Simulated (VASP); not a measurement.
Here is a VASP 6.6.1 calculation.

INCAR

```
SYSTEM = Ni
  PREC = Accurate
  ENCUT = 600
  EDIFF = 1E-6
  ISMEAR = -1
  SIGMA = 0.1
  LREAL = .False.
  LASPH = .True.
  NELM = 120
  ALGO = Normal
  ISIF = 2
  LWAVE = .False.
  LCHARG = .False.
  GGA = PE
  NBANDS = 11
  GGA_COMPAT = .False.
```

The input KPOINTS:

```
Automatic mesh
0
Gamma
  17 17 17
  0 0 0
```

Contents of POSCAR:

```
Ni
1.0
    0.0000000000      1.7218910000      1.7218910000
    1.7218910000      0.0000000000      1.7218910000
    1.7218910000      1.7218910000      0.0000000000
Ni
1
Direct
    0.0000000000      0.0000000000      0.0000000000
```

Potentials or basis: VASP PAW PBE potentials, release 64 (Ni).

Command:

```bash
$ cat potpaw_PBE.64/Ni/POTCAR > POTCAR
$ mpirun -np 1 vasp_std > vasp.out
```

Problem. Estimate the pressure.

Solution. 14.0 GPa.

Problem. What does it give for the band gap on the k mesh?

Solution. Zero (band 5 reaches 10.30 eV, above the bottom of band 6 at 9.26 eV).

Caveat: the run has no spin polarisation. Spin polarisation is off, so any magnetic state and its effect on volume and gap are missing.

Time and hardware: the PBE single point behind this took 40 s on one MPI rank of AMD EPYC 7R43 (Zen 3). The host was shared with other jobs, which can slow a run.
